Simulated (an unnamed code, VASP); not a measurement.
## WSeS: VASP beside the unnamed code

File INCAR:

```
ALGO = Normal
DIPOL = 0.5 0.5 0.391
EDIFF = 1E-6
ENCUT = 400
GGA = PE
GGA_COMPAT = False
IDIPOL = 3
ISIF = 2
ISMEAR = 0
IVDW = 12
LASPH = True
LCHARG = False
LDIPOL = True
LREAL = False
LWAVE = False
NBANDS = 35
NELM = 120
NELMDL = -8
PREC = Accurate
SIGMA = 0.05
```

Contents of KPOINTS:

```
k-points
0
Gamma
  9 9 1
```

Contents of POSCAR:

```
WSeS
1.0
    3.2215140544      0.0000000000      0.0000000000
   -1.6107570272      2.7899130098      0.0000000000
    0.0000000000      0.0000000000     24.0220193920
W S Se
2 2 2
Direct
    0.0000000000      0.0000000000      0.2588655007
    0.6666666667      1.8333333333      0.5286600417
    0.3333333333      0.6666666667      0.3230789872
    0.3333333333      1.1666666667      0.5928735282
    0.3333333333      0.6666666667      0.1873281312
    0.3333333333      1.1666666667      0.4571226722
```

Input for the unnamed code:

```yaml
crystal:
  lattice:
    - [3.2215140544, 0.0, 0.0]
    - [-1.6107570272, 2.7899130098, 0.0]
    - [0.0, 0.0, 24.022019392]
  atoms:
    - { symbol: W, position: [0.0, 0.0, 0.2588655007] }
    - { symbol: S, position: [0.3333333333, 0.6666666667, 0.3230789872] }
    - { symbol: Se, position: [0.3333333333, 0.6666666667, 0.1873281312] }
    - { symbol: W, position: [0.6666666667, 1.8333333333, 0.5286600417] }
    - { symbol: S, position: [0.3333333333, 1.1666666667, 0.5928735282] }
    - { symbol: Se, position: [0.3333333333, 1.1666666667, 0.4571226722] }
basis:
  ecutwfc: 420
kpoints:
  mp_grid: { grid: [9, 9, 1] }
hamiltonian:
  xc: pbe
  dispersion: d3bj
scf:
  occupations: { method: gaussian, width: 0.05 }
output:
  forces: true
  eigenvalues: true
efield:
  axis: 3
  dipole_correction: true
  ramp_width: 0.04
```

Alike in both runs: task single point; functional PBE; dispersion D3(BJ); k mesh 9 × 9 × 1; occupations gaussian, width 0.05 eV; no spin polarisation.

|  | VASP | unnamed code |
| --- | --- | --- |
| version | VASP 6.6.1 | unnamed code |
| potentials or method | VASP PAW PBE potentials, release 64 (W_sv, S, Se), cutoff 400 eV | scalar-relativistic, plane waves, PAW |
| valence electrons in the cell | 52 | 72 |

The unnamed code gave:

```
gap on the k mesh at the Fermi level (eV) : 1.14
least direct gap on the mesh (eV)         : 1.16
rms of the force components (eV/Å)        : 0.016
```

**Question.** Which values does VASP return?

**Answer.** gap on the k mesh at the Fermi level (eV): 1.17; least direct gap on the mesh (eV): 1.18; rms of the force components (eV/Å): 0.025.

VASP's potentials hold 52 valence electrons a cell and the unnamed code's 72, so a difference there can come from the potentials and not from the codes.

Spin-orbit coupling is off throughout.

How long it took:

- unnamed code: 13 s of wall time on 1 thread of an Intel Xeon 6975P-C (Granite Rapids), started by `dft run input.yaml --threads 1 --pin off --max-ram 3072MiB --backend cpu --events-out ev --progress --plain --runs-dir out`.

Each time is that of a single run on a host shared with other jobs, which can slow it. A run may also have computed things that aren't shown. The unnamed code was a development build. These times show the scale of the cost.
